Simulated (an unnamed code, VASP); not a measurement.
Ta4Br in VASP and in the unnamed code

```
Ta Br
1.0
    -2.96270    2.96270    2.96270
     2.96270   -2.96270    2.96270
     2.96270    2.96270   -2.96270
Ta Br
4 1
Direct
  0.00000 0.00000 0.50000
  0.50000 0.00000 0.00000
  0.50000 0.50000 0.50000
  0.00000 0.50000 0.00000
  0.00000 0.00000 0.00000
```

Change from the starting cell: species swapped into the NiHg4 type (Im-3m, No. 229).

Alike in both runs: functional PBE; k mesh 4 × 4 × 4; occupations gaussian, width 0.1 eV; no spin polarisation.

The unnamed code relaxed the structure, and its values are those at the end. VASP's run is a single point on that final structure, the one shown.

|  | VASP | unnamed code |
| --- | --- | --- |
| version | VASP 6.6.1 | unnamed code |
| potentials or method | VASP PAW PBE potentials, release 64 (Ta_pv, Br) | scalar-relativistic, plane waves, PAW |
| plane-wave cutoff (eV) | 520 | 420 |
| valence electrons in the cell | 51 | 59 |

```csv
,VASP,unnamed code,unnamed code less VASP
gap on the k mesh at the Fermi level (eV),none,none,-
pressure (GPa),-0.2,-0.3,-0.12
```

A gap of «none» marks a metal or a gap that the smearing closes. VASP's potentials hold 51 valence electrons a cell and the unnamed code's 59, so a difference there can come from the potentials and not from the codes.

The k mesh is coarse, so the values compare programs but aren't converged. Spin-orbit coupling is off throughout.

Run times:

- unnamed code: 6.4 s of wall time on 1 thread of an Arm Neoverse V2, started by `dft run input.yaml --threads 1 --pin off --max-ram 2560MiB --backend cpu --events-out ev --progress --plain --runs-dir out`.

Each time is that of a single run on a shared host, so it is rough. The unnamed code's time covers its whole relaxation, of 4 steps. The unnamed code was a development build.
